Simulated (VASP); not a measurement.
Here is a VASP 6.6.1 calculation.

The input INCAR:

```
SYSTEM = MgPd
PREC     = Accurate       ! precision mode
ENCUT    = 520            ! plane-wave cutoff, eV
EDIFF    = 1E-6           ! SCF threshold, eV
ISMEAR   = -1             ! smearing method
SIGMA    = 0.1            ! smearing width, eV
LREAL    = .False.        ! projectors in reciprocal space
LASPH    = .True.         ! aspherical terms in the spheres
NELM     = 80             ! most SCF steps
ALGO     = Normal         ! electronic algorithm
ISIF     = 2              ! what is computed and relaxed
LWAVE    = .False.        ! write WAVECAR
LCHARG   = .True.         ! write CHGCAR
GGA      = CA             ! functional
LELF     = .True.         ! ELF
LVHAR    = .True.       
NBANDS   = 13             ! bands
```

The input KPOINTS:

```
regular mesh
0
Gamma
  6 6 6
  0 0 0
```

The input POSCAR:

```
MgPd
1.0
    3.1600000000      0.0000000000      0.0000000000
    0.0000000000      3.1600000000      0.0000000000
    0.0000000000      0.0000000000      3.1600000000
Mg Pd
1 1
Direct
    0.0301200000      0.0760700000      0.0069200000
    0.4888441772      0.5303400000      0.4926200000
```

Potentials or basis: VASP PAW LDA potentials, release 64 (Mg, Pd).

Command:

```bash
$ cat potpaw_LDA.64/Mg/POTCAR potpaw_LDA.64/Pd/POTCAR > POTCAR
$ mpirun -np 1 vasp_std > vasp.out
```

Task: Estimate the pressure.

Result: -4.0 GPa.

Task: Predict the band gap on the k mesh.

Result: Zero (bands 6 and 7 overlap by 3.69 eV).

Task: Estimate the largest force.

Result: 0.824 eV/Å.

Stress tensor (GPa, compression positive):
```
-4.14  1.23  0.41
 1.23 -4.29  0.45
 0.41  0.45 -3.53
```

Caveat: the cell stands under tension.

Cost: the LDA single point behind this (2 atoms in its input) needed 21 s on one MPI rank of AMD EPYC 7R13 (Zen 3). The host was shared with other jobs, which can slow a run.
